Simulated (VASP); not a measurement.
**Mo: single point with PBEsol**

Crystal: Mo.

```xyz
1
Lattice="2.8723 0.0000 0.0000 -1.4361 2.4875 0.0000 0.0000 0.0000 2.5552" Properties=species:S:1:pos:R:3 pbc="T T T"
Mo    0.0000    0.0000    1.2776
```

This cell differs from its parent crystal: strain +0.050 along x and y, +0.000 along z.

```
Program             : VASP 6.6.1
Task                : single point
Functional          : PBEsol
Potentials or basis : VASP PAW PBE potentials, release 64 (Mo_sv)
Cutoff              : 520 eV
k mesh              : 18 × 18 × 18
Occupations         : gaussian, width 0.15 eV
Spin                : no spin polarisation
```

The pressure is -20.0 GPa and the band gap on the k mesh is zero (bands 7 and 8 overlap by 1.46 eV).

Stress tensor (GPa, compression positive):
```
-21.20   0.00   0.00
  0.00 -21.20   0.00
  0.00   0.00 -17.59
```

Levels at points of the mesh, in eV from the Fermi level:
| k point | band 3 | band 4 | band 5 | band 6 | band 7 | band 8 | band 9 | band 10 | band 11 | band 12 |
| --- | --- | --- | --- | --- | --- | --- | --- | --- | --- | --- |
| (0.00, 0.00, 0.00) | -34.43 | -34.11 | -6.38 | -3.84 | -0.74 | -0.74 | 3.85 | 3.85 | 12.65 | 16.27 |
| (0.50, 0.00, 0.00) | -34.64 | -34.02 | -4.26 | -3.07 | 0.71 | 1.57 | 3.36 | 3.63 | 8.56 | 12.23 |
| (0.00, 0.00, 0.50) | -34.26 | -34.26 | -3.12 | 0.15 | 0.15 | 0.34 | 0.34 | 0.42 | 9.94 | 16.06 |
| (0.50, 0.00, 0.50) | -35.08 | -34.46 | -4.64 | -2.58 | -0.68 | 4.03 | 5.60 | 6.35 | 6.59 | 15.58 |

It took 38 s on 1 thread of Intel(R) Xeon(R) Platinum 8559C (Emerald Rapids), with other jobs on the host, peak memory 0.2 GiB.

Caveat: the cell differs from its parent crystal (strain +0.050 along x and y, +0.000 along z); the cell stands under tension; the PAW data sets were made with another functional, which shifts forces and pressure a little.
